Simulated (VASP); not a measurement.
A run of VASP 6.6.1 is set up as follows.

The input INCAR:

```
SYSTEM = V2O5
PREC = Accurate
ENCUT = 520
EDIFF = 1E-7
ISMEAR = -1
SIGMA = 0.06122561905347299
LREAL = .False.
LASPH = .True.
NELM = 80
ALGO = Normal
ISIF = 2
LWAVE = .False.
LCHARG = .False.
GGA = PE
NBANDS = 69
```

Contents of KPOINTS:

```
regular mesh
0
Gamma
  8 8 8
  0 0 0
```

POSCAR

```
V2O5
1.0
    4.9640710695      0.0000000000      0.0000000000
    0.0000000000      4.9640710695      0.0000000000
    0.0000000000      0.0000000000      4.9640710695
V O
4 10
Direct
    0.0000000000      0.0000000000      0.0000000000
    0.5000000000      0.5000000000      0.0000000000
    0.5000000000      0.0000000000      0.5000000000
    0.0000000000      0.5000000000      0.5000000000
    0.5000000000      0.0000000000      0.0000000000
    0.0000000000      0.5000000000      0.0000000000
    0.0000000000      0.0000000000      0.5000000000
    0.5000000000      0.5000000000      0.5000000000
    0.7500000000      0.7500000000      0.2500000000
    0.7500000000      0.2500000000      0.7500000000
    0.2500000000      0.7500000000      0.7500000000
    0.7500000000      0.2500000000      0.2500000000
    0.2500000000      0.7500000000      0.2500000000
    0.2500000000      0.2500000000      0.7500000000
```

Potentials or basis: VASP PAW PBE potentials, release 64 (V_sv, O).

Command:

```console
$ cat potpaw_PBE.64/V_sv/POTCAR potpaw_PBE.64/O/POTCAR > POTCAR
$ mpirun -np 1 vasp_std > vasp.out
```

Q: Estimate the pressure.

A: -4.0 GPa.

Q: What does it give for the band gap on the k mesh?

A: Zero (bands 56 and 57 overlap by 0.56 eV).

Caveat: the cell stands under tension; the run has no spin polarisation. With open d or f shells a metallic result of PBE can be an artefact of self-interaction; +U or a hybrid may open a gap.

Timing: the PBE single point behind this (14 atoms in its input) took 9.1 min of wall time on one MPI rank of Intel Xeon Platinum 8259CL (Skylake/Cascade Lake). The host was shared with other jobs, which can slow a run.
